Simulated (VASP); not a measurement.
# MgO (P-1) in VASP: further runs

Runs on MgO. Level: PBE. Tasks: single point.

All numbers are computed with VASP 6.6.1; they aren't measurements. Logs are shortened: lines on timing, memory, paths and dates and some standing lists are left out, and cuts for length are marked.

### 1 The cell of the first run

The typed cell holds 12 atoms: a = 3.521 Å, b = 3.521 Å, c = 12.722 Å, α = 88.68°, β = 89.34°, γ = 60.00°.

### 2 Single point, PBE (the part above a cut slid along it)

Input file INCAR:

```
SYSTEM = MgO
PREC = Accurate
ENCUT = 520
EDIFF = 1E-6
ISMEAR = 0
SIGMA = 0.05
LREAL = .FALSE.
LASPH = .TRUE.
NELM = 60
ALGO = Normal
ISIF = 2
LWAVE = .FALSE.
LCHARG = .FALSE.
GGA = PE
NBANDS = 36
```

Input file KPOINTS:

```
Automatic mesh
0
G
  7 7 2
  0 0 0
```

Input file POSCAR:

```
MgO
1.0
   -3.5213164963      0.0000000000      0.0000000000
   -1.7606582481     -3.0495495406      0.0000000000
   -0.1467215207     -0.2541291284     12.7181472718
Mg O
6 6
Direct
    0.6666666667      0.6597208333      0.0833500000
    0.6666666667      0.6319430556      0.4166833333
    0.6666666667      0.6041652778      0.7500166667
    0.3333333333      0.2569430556      0.9166833333
    0.3333333333      0.3124986111      0.2500166667
    0.3333333333      0.2847208333      0.5833500000
    0.6666666667      0.5902763889      0.9166833333
    0.6666666667      0.6458319444      0.2500166667
    0.6666666667      0.6180541667      0.5833500000
    0.3333333333      0.3263875000      0.0833500000
    0.3333333333      0.2986097222      0.4166833333
    0.3333333333      0.2708319444      0.7500166667
```

Potentials or basis: VASP PAW PBE potentials, release 64 (Mg, O).

Launch:

```console
cat potpaw_PBE.64/Mg/POTCAR potpaw_PBE.64/O/POTCAR > POTCAR
mpirun -np 1 vasp_std > vasp.out
```

OUTCAR:

```text
SYSTEM = MgO
   PREC = Accurate
   ENCUT = 520
   EDIFF = 1E-6
   ISMEAR = 0
   LREAL = .FALSE.
   LASPH = .TRUE.
   NELM = 60
   ISIF = 2
   GGA = PE

 ion  position               nearest neighbor table
   1  0.667  0.660  0.083-  10 2.03  10 2.03  10 2.03   8 2.12   7 2.14   4 2.77   5 2.94   5 2.94
                             5 2.94   4 2.95   4 3.12
   2  0.667  0.632  0.417-  11 2.03  11 2.03  11 2.03   8 2.12   9 2.12   5 2.94   5 2.94   5 2.94
                             6 2.94   6 2.94   6 2.94
   3  0.667  0.604  0.750-  12 2.03  12 2.03  12 2.03   7 2.12   9 2.12   4 2.94   4 2.94   4 2.94
                             6 2.94   6 2.94   6 2.94
   4  0.333  0.257  0.917-   7 2.03   7 2.03   7 2.03  12 2.12  10 2.14   1 2.77   3 2.94   3 2.94
                             3 2.94   1 2.95   1 3.12
   5  0.333  0.312  0.250-   8 2.03   8 2.03   8 2.03  11 2.12  10 2.12   2 2.94   2 2.94   2 2.94
                             1 2.94   1 2.94   1 2.94
   6  0.333  0.285  0.583-   9 2.03   9 2.03   9 2.03  12 2.12  11 2.12   2 2.94   3 2.94   2 2.94
                             3 2.94   3 2.94   2 2.94
   7  0.667  0.590  0.917-   4 2.03   4 2.03   4 2.03   3 2.12   1 2.14
   8  0.667  0.646  0.250-   5 2.03   5 2.03   5 2.03   2 2.12   1 2.12
   9  0.667  0.618  0.583-   6 2.03   6 2.03   6 2.03   3 2.12   2 2.12
  10  0.333  0.326  0.083-   1 2.03   1 2.03   1 2.03   5 2.12   4 2.14
  11  0.333  0.299  0.417-   2 2.03   2 2.03   2 2.03   5 2.12   6 2.12
  12  0.333  0.271  0.750-   3 2.03   3 2.03   3 2.03   4 2.12   6 2.12

  LATTYP: Found a base centered monoclinic cell.
 ALAT       =     3.5213164963
 B/A-ratio  =     1.7320508076
 C/A-ratio  =     3.6127204437
 COS(beta)  =    -0.0230666432

  Lattice vectors:

 A1 = (   3.5213164963,   0.0000000000,   0.0000000000)
 A2 = (  -1.7606582482,   3.0495495406,   0.0000000000)
 A3 = (  -0.1467215207,  -0.2541291284,  12.7181472718)

Analysis of symmetry for initial positions (statically):
=====================================================================
 Subroutine PRICEL returns:
 Original cell was already a primitive cell.

 Routine SETGRP: Setting up the symmetry group for a
 base centered monoclinic supercell.

 Subroutine GETGRP returns: Found  2 space group operations
 (whereof  1 operations were pure point group operations)
 out of a pool of  4 trial point group operations.

The static configuration has the point symmetry C_1 .
 The point group associated with its full space group is S_2 .

Analysis of symmetry for dynamics (positions and initial velocities):
=====================================================================
 Subroutine PRICEL returns:
 Original cell was already a primitive cell.

 Routine SETGRP: Setting up the symmetry group for a
 base centered monoclinic supercell.

 Subroutine GETGRP returns: Found  2 space group operations
 (whereof  1 operations were pure point group operations)
 out of a pool of  4 trial point group operations.

The dynamic configuration has the point symmetry C_1 .
 The point group associated with its full space group is S_2 .

 Subroutine INISYM returns: Found  2 space group operations
 (whereof  1 operations are pure point group operations),
 and found     1 'primitive' translations

----------------------------------------------------------------------------------------

                                     Primitive cell

  volume of cell :     136.5729

  direct lattice vectors                    reciprocal lattice vectors
    -3.521316496  0.000000000  0.000000000    -0.283984697  0.163958642 -0.000000000
    -1.760658248 -3.049549541  0.000000000     0.000000000 -0.327917283 -0.006552317
    -0.146721521 -0.254129128 12.718147272     0.000000000  0.000000000  0.078627805

  length of vectors
     3.521316496  3.521316496 12.721532095     0.327917283  0.327982739  0.078627805

  position of ions in fractional coordinates (direct lattice)
     0.666666667  0.659720833  0.083350000
     0.666666667  0.631943056  0.416683333
     0.666666667  0.604165278  0.750016667
     0.333333333  0.256943056  0.916683333
     0.333333333  0.312498611  0.250016667
     0.333333333  0.284720833  0.583350000
     0.666666667  0.590276389  0.916683333
     0.666666667  0.645831944  0.250016667
[... 31 lines left out ...]
    -0.040569242  0.023422663 -0.000000000     0.142857143  0.000000000 -0.000000000
     0.000000000 -0.046845326 -0.000936045     0.000000000  0.142857143  0.000000000
     0.000000000  0.000000000  0.039313902     0.000000000  0.000000000  0.500000000

  Length of vectors
     0.046845326  0.046854677  0.039313902

  Shift w.r.t. Gamma in fractional coordinates (k-lattice)
     0.000000000  0.000000000  0.000000000

 Subroutine IBZKPT returns following result:
 ===========================================

 Found     50 irreducible k-points:

 Following reciprocal coordinates:
            Coordinates               Weight
  0.000000  0.000000  0.000000      1.000000
  0.142857  0.000000  0.000000      2.000000
  0.285714  0.000000  0.000000      2.000000
  0.428571  0.000000 -0.000000      2.000000
  0.000000  0.142857 -0.000000      2.000000
 -0.142857 -0.142857 -0.000000      2.000000
[... 16 lines left out ...]
 -0.428571  0.428571  0.000000      2.000000
  0.142857 -0.428571 -0.000000      2.000000
 [... further k-points ...]
   k-points           NKPTS =     50   k-points in BZ     NKDIM =     50   number of bands    NBANDS=     36
   number of dos      NEDOS =    301   number of ions     NIONS =     12
   total plane-waves  NPLWV =  75264
   dimension x,y,z NGX =    28 NGY =   28 NGZ =   96
   dimension x,y,z NGXF=    56 NGYF=   56 NGZF=  192
   ions per type =               6   6
   NGX,Y,Z   is equivalent  to a cutoff of  13.22, 13.22, 12.55 a.u.
   NGXF,Y,Z  is equivalent  to a cutoff of  26.44, 26.44, 25.09 a.u.
 SYSTEM =  MgO
   PREC   = accura    normal or accurate (medium, high low for compatibility)
   ISTART =      0    job   : 0-new  1-cont  2-samecut
   ICHARG =      2    charge: 1-file 2-atom 10-const
   ISPIN  =      1    spin polarized calculation?
   LNONCOLLINEAR =      F non collinear calculations
   LSORBIT =      F    spin-orbit coupling
   LASPH  =      T    aspherical Exc in radial PAW
   ENCUT  =  520.0 eV  38.22 Ry    6.18 a.u.   6.55  6.55 23.65*2*pi/ulx,y,z
   NELM   =     60;   NELMIN=  2; NELMDL= -5     # of ELM steps
   EDIFF  = 0.1E-05   stopping-criterion for ELM
   LREAL  =      F    real-space projection
   EDIFFG = 0.1E-04   stopping-criterion for IOM
   NSW    =      0    number of steps for IOM
   IBRION =     -1    ionic relax: 0-MD 1-quasi-New 2-CG
   NFREE  =      0    steps in history (QN), initial steepest desc. (CG)
   ISIF   =      2    stress and relaxation
   ISYM   =      2    0-nonsym 1-usesym 2-fastsym
   POTIM  = 0.5000    time-step for ionic-motion
   TEBEG  =    0.0;   TEEND  =   0.0 temperature during run
   PSTRESS=    0.0 pullay stress
   NELECT =      48.0000    total number of electrons
   NUPDOWN=      -1.0000    fix difference up-down
   EMIN   =  10.00;   EMAX   =-10.00  energy-range for DOS
   EFERMI =   0.00;   METHOD = LEGACY
   ISMEAR =     0;   SIGMA  =   0.05  broadening in eV -4-tet -1-fermi 0-gaus
   EFERMI_NEDOS =   21; number of points for ismear=-14 and -15
   IALGO  =     38    algorithm
   IMIX   =      4    mixing-type and parameters
     AMIX     =   0.40;   BMIX     =  1.00
     AMIX_MAG =   1.60;   BMIX_MAG =  1.00
  volume/ion in A,a.u.               =      11.38        76.80
  Fermi-wavevector in a.u.,A,eV,Ry     =   1.155315  2.183229 18.160411  1.334753
  Thomas-Fermi vector in A             =   2.291944
   LORBIT       =      0    0 simple, 1 ext, 2 COOP (PROOUT), +10 PAW based schemes
   GGA     = PE    functional components
   LHFCALC =     F    Hartree Fock is set to
   AEXX    =    0.0000 exact exchange contribution
   IVDW    =     0    specifies the selected vdW correction
   LEPSILON=     F    determine dielectric tensor
   LRPA    =     F    only Hartree local field effects (RPA)
 non-spin polarized calculation
 Gauss-broadening in eV      SIGMA  =   0.05
  energy-cutoff  :      520.00
  volume of cell :      136.57
 maximum number of plane-waves:      3730
 NGX is ok and might be reduce to    28

 number of electron      47.9999982 magnetization

 Free energy of the ion-electron system (eV)
  ---------------------------------------------------
  ext. energy  EPLUGINS =         0.00000000
  ---------------------------------------------------
  free energy    TOTEN  =       -70.88246818 eV

  energy without entropy =      -70.88246818  energy(sigma->0) =      -70.88246818

 E-fermi :   2.0774     XC(G=0):  -9.9259

 val. band max:        1.8281310548   @ k =   0.0000   0.0000   0.0000
 cond. band min:       5.0313919564   @ k =   0.0000   0.0000   0.0000
 fundamental gap:      3.2032609016
 Fermi energy:         2.0774138263

 k-point     1 :       0.0000    0.0000    0.0000
  band No.  band energies     occupation
      1     -14.9953      2.00000
      2     -14.6727      2.00000
      3     -14.6715      2.00000
      4     -14.0181      2.00000
      5     -14.0110      2.00000
      6     -13.6840      2.00000
[... 925 lines left out ...]
     35      13.7212      0.00000
     36      13.9938      0.00000

 [... further k-points ...]

------------------------ aborting loop because EDIFF is reached ----------------------------------------

  FORCE on cell =-STRESS in cart. coord.  units (eV):
  Direction    XX          YY          ZZ          XY          YZ          ZX
  --------------------------------------------------------------------------------------
  -------------------------------------------------------------------------------------
  Total       -0.3505984     -0.8171413     -0.2553142     -0.0661613      1.8695849      1.0570850
  in kB       -4.1129741     -9.5861263     -2.9951659     -0.7761583     21.9326532     12.4009771
  external PRESSURE =      -5.5647554 kB  Pullay stress =       0.0000000 kB

 VOLUME and BASIS-vectors are now :
 -----------------------------------------------------------------------------
  energy-cutoff  :      520.00
  volume of cell :      136.57
      direct lattice vectors                 reciprocal lattice vectors
    -3.521316496  0.000000000  0.000000000    -0.283984697  0.163958642 -0.000000000
    -1.760658248 -3.049549541  0.000000000     0.000000000 -0.327917283 -0.006552317
    -0.146721521 -0.254129128 12.718147272     0.000000000  0.000000000  0.078627805

 POSITION                                       TOTAL-FORCE (eV/Angst)
 -----------------------------------------------------------------------------------
     -3.52132     -2.03303      1.06006         0.149048      0.429876      0.116145
     -3.52132     -2.03303      5.29944         0.000263      0.000282      0.000096
     -3.52132     -2.03303      9.53882        -0.010615     -0.014950     -0.003254
     -1.76066     -1.01652     11.65851        -0.149048     -0.429876     -0.116145
     -1.76066     -1.01652      3.17975         0.010615      0.014950      0.003254
     -1.76066     -1.01652      7.41913        -0.000263     -0.000282     -0.000096
     -3.52132     -2.03303     11.65851        -0.300375     -0.397166     -0.024946
     -3.52132     -2.03303      3.17975         0.006184      0.004097     -0.000673
     -3.52132     -2.03303      7.41913         0.000316      0.000282     -0.000207
     -1.76066     -1.01652      1.06006         0.300375      0.397166      0.024946
     -1.76066     -1.01652      5.29944        -0.000316     -0.000282      0.000207
     -1.76066     -1.01652      9.53882        -0.006184     -0.004097      0.000673
 -----------------------------------------------------------------------------------
    total drift:                                0.000002     -0.000026      0.000011

  FREE ENERGIE OF THE ION-ELECTRON SYSTEM (eV)
  ---------------------------------------------------
  free  energy   TOTEN  =       -70.8824681794 eV

  energy  without entropy=      -70.8824681794  energy(sigma->0) =      -70.88246818
```

Wall time 2.3 min (1 thread of Intel Xeon 6975P-C (Granite Rapids), shared host); peak memory 0.36 GiB.

What came out:

```yaml
Free_energy: -70.8825 eV
Pressure: -0.6 GPa
Largest_force: 0.499 eV/Å
Band_gap_on_the_k_mesh: 3.20 eV
```

Forces in eV/Å, atoms in the order of the input:
```
Mg   0.149  0.430  0.116
Mg   0.000  0.000  0.000
Mg  -0.011 -0.015 -0.003
Mg  -0.149 -0.430 -0.116
Mg   0.011  0.015  0.003
Mg   0.000  0.000  0.000
O   -0.300 -0.397 -0.025
O    0.006  0.004 -0.001
O    0.000  0.000  0.000
O    0.300  0.397  0.025
O    0.000  0.000  0.000
O   -0.006 -0.004  0.001
```

Caveat: the cell differs from its parent crystal (the part above a cut slid along it).

### 3 Single point, PBE (the part above a cut slid along it)

Edit INCAR of step 2 so:

```diff
@@ -3,3 +3,3 @@
 ENCUT = 520
-EDIFF = 1E-6
+EDIFF = 1E-7
 ISMEAR = 0
@@ -8,3 +8,3 @@
 LASPH = .TRUE.
-NELM = 60
+NELM = 80
 ALGO = Normal
```

KPOINTS is that of step 2.

Input file POSCAR:

```
MgO
1.0
   -3.5213164963      0.0000000000      0.0000000000
   -1.7606582481     -3.0495495406      0.0000000000
   -0.4401645620     -0.7623873851     12.7181472718
Mg O
6 6
Direct
    0.6666666667      0.6458291667      0.0833500000
    0.6666666667      0.5624958333      0.4166833333
    0.6666666667      0.4791625000      0.7500166667
    0.3333333333      0.1041625000      0.9166833333
    0.3333333333      0.2708291667      0.2500166667
    0.3333333333      0.1874958333      0.5833500000
    0.6666666667      0.4374958333      0.9166833333
    0.6666666667      0.6041625000      0.2500166667
    0.6666666667      0.5208291667      0.5833500000
    0.3333333333      0.3124958333      0.0833500000
    0.3333333333      0.2291625000      0.4166833333
    0.3333333333      0.1458291667      0.7500166667
```

Potentials or basis: VASP PAW PBE potentials, release 64 (Mg, O).

Launch:

```console
cat potpaw_PBE.64/Mg/POTCAR potpaw_PBE.64/O/POTCAR > POTCAR
mpirun -np 1 vasp_std > vasp.out
```

OUTCAR:

```text
SYSTEM = MgO
   PREC = Accurate
   ENCUT = 520
   EDIFF = 1E-7
   ISMEAR = 0
   LREAL = .FALSE.
   LASPH = .TRUE.
   NELM = 80
   ISIF = 2
   GGA = PE

 ion  position               nearest neighbor table
   1  0.667  0.646  0.083-  10 2.03  10 2.03  10 2.03   8 2.12   7 2.30   4 2.51   5 2.94   5 2.94
                             5 2.94   4 3.07   4 3.54
   2  0.667  0.562  0.417-  11 2.03  11 2.03  11 2.03   8 2.12   9 2.12   5 2.94   5 2.94   5 2.94
                             6 2.94   6 2.94   6 2.94
   3  0.667  0.479  0.750-  12 2.03  12 2.03  12 2.03   7 2.12   9 2.12   4 2.94   4 2.94   4 2.94
                             6 2.94   6 2.94   6 2.94
   4  0.333  0.104  0.917-   7 2.03   7 2.03   7 2.03  12 2.12  10 2.30   1 2.51   3 2.94   3 2.94
                             3 2.94   1 3.07   1 3.54
   5  0.333  0.271  0.250-   8 2.03   8 2.03   8 2.03  11 2.12  10 2.12   2 2.94   2 2.94   2 2.94
                             1 2.94   1 2.94   1 2.94
   6  0.333  0.187  0.583-   9 2.03   9 2.03   9 2.03  12 2.12  11 2.12   3 2.94   2 2.94   3 2.94
                             2 2.94   2 2.94   3 2.94
   7  0.667  0.437  0.917-   4 2.03   4 2.03   4 2.03   3 2.12   1 2.30
[... 1159 lines left out ...]

------------------------ aborting loop because EDIFF is reached ----------------------------------------

  FORCE on cell =-STRESS in cart. coord.  units (eV):
  Direction    XX          YY          ZZ          XY          YZ          ZX
  --------------------------------------------------------------------------------------
  -------------------------------------------------------------------------------------
  Total       -0.5885533     -2.8607166      2.6545522     -1.1046683      4.3712438      2.4849022
  in kB       -6.9044925    -33.5599123     31.1413365    -12.9591910     51.2803531     29.1511225
  external PRESSURE =      -3.1076895 kB  Pullay stress =       0.0000000 kB

 VOLUME and BASIS-vectors are now :
 -----------------------------------------------------------------------------
  energy-cutoff  :      520.00
  volume of cell :      136.57
      direct lattice vectors                 reciprocal lattice vectors
    -3.521316496  0.000000000  0.000000000    -0.283984697  0.163958642 -0.000000000
    -1.760658248 -3.049549541  0.000000000     0.000000000 -0.327917283 -0.019656951
    -0.440164562 -0.762387385 12.718147272     0.000000000  0.000000000  0.078627805

 POSITION                                       TOTAL-FORCE (eV/Angst)
 -----------------------------------------------------------------------------------
     -3.52132     -2.03303      1.06006        -0.052644      1.234552      1.057443
     -3.52132     -2.03303      5.29944         0.001241      0.000008      0.001493
     -3.52132     -2.03303      9.53882        -0.033203     -0.029546     -0.026013
     -1.76066     -1.01652     11.65851         0.052644     -1.234552     -1.057443
     -1.76066     -1.01652      3.17975         0.033203      0.029546      0.026013
     -1.76066     -1.01652      7.41913        -0.001241     -0.000008     -0.001493
     -3.52132     -2.03303     11.65851        -1.030745     -0.744525     -0.398886
     -3.52132     -2.03303      3.17975         0.030485      0.000433     -0.006658
     -3.52132     -2.03303      7.41913         0.000413      0.001114     -0.001098
     -1.76066     -1.01652      1.06006         1.030745      0.744525      0.398886
     -1.76066     -1.01652      5.29944        -0.000413     -0.001114      0.001098
     -1.76066     -1.01652      9.53882        -0.030485     -0.000433      0.006658
 -----------------------------------------------------------------------------------
    total drift:                               -0.000000     -0.000000      0.000003

  FREE ENERGIE OF THE ION-ELECTRON SYSTEM (eV)
  ---------------------------------------------------
  free  energy   TOTEN  =       -69.8660711009 eV

  energy  without entropy=      -69.8660711009  energy(sigma->0) =      -69.86607110
```

OSZICAR:

```text
N       E                     dE             d eps       ncg     rms          rms(c)
DAV:   1     0.250388666836E+03    0.25039E+03   -0.22860E+04  3600   0.119E+03
DAV:   2    -0.614167952319E+02   -0.31181E+03   -0.29876E+03  4676   0.259E+02
DAV:   3    -0.817322938705E+02   -0.20315E+02   -0.20209E+02  4480   0.695E+01
DAV:   4    -0.818920159070E+02   -0.15972E+00   -0.15960E+00  4400   0.703E+00
DAV:   5    -0.818933086036E+02   -0.12927E-02   -0.12924E-02  4348   0.621E-01    0.194E+01
DAV:   6    -0.700757219957E+02    0.11818E+02   -0.47559E+01  4180   0.333E+01    0.644E+00
DAV:   7    -0.699332853035E+02    0.14244E+00   -0.79591E-01  3952   0.486E+00    0.388E+00
DAV:   8    -0.698692730839E+02    0.64012E-01   -0.32819E-01  4144   0.445E+00    0.743E-01
DAV:   9    -0.698628646110E+02    0.64085E-02   -0.34925E-02  4492   0.993E-01    0.210E-01
DAV:  10    -0.698662586288E+02   -0.33940E-02   -0.59482E-03  3956   0.371E-01    0.151E-01
DAV:  11    -0.698660284701E+02    0.23016E-03   -0.89055E-04  4376   0.179E-01    0.395E-02
DAV:  12    -0.698660588764E+02   -0.30406E-04   -0.14686E-04  3996   0.747E-02    0.169E-02
DAV:  13    -0.698660705267E+02   -0.11650E-04   -0.12118E-05  4112   0.211E-02    0.963E-03
DAV:  14    -0.698660710993E+02   -0.57263E-06   -0.10468E-05  4072   0.172E-02    0.259E-03
DAV:  15    -0.698660711009E+02   -0.15862E-08   -0.79307E-07  4504   0.603E-03
   1 F= -.69866071E+02 E0= -.69866071E+02  d E =-.129595E-18
```

Run time: 9.8 min. Hardware: 1 thread of Intel Xeon 8259CL, shared host; peak memory 0.33 GiB.

What came out:

```yaml
Free_energy: -69.8661 eV
Pressure: -0.3 GPa
Largest_force: 1.626 eV/Å
Band_gap_on_the_k_mesh: 2.76 eV
```

Forces in eV/Å, atoms in the order of the input:
```
Mg  -0.053  1.235  1.057
Mg   0.001  0.000  0.001
Mg  -0.033 -0.030 -0.026
Mg   0.053 -1.235 -1.057
Mg   0.033  0.030  0.026
Mg  -0.001  0.000 -0.001
O   -1.031 -0.745 -0.399
O    0.030  0.000 -0.007
O    0.000  0.001 -0.001
O    1.031  0.745  0.399
O    0.000 -0.001  0.001
O   -0.030  0.000  0.007
```

Stress tensor (GPa, compression positive):
```
-0.69 -1.30  2.92
-1.30 -3.36  5.13
 2.92  5.13  3.11
```

Caveat: the cell differs from its parent crystal (the part above a cut slid along it); the stress differs along the axes, from -3 to 3 GPa; forces of over 1 eV/Å act on the atoms, so gaps and moduli don't describe the material at rest. A k mesh can miss the band edges.

(Continued in part 2 of 2.)
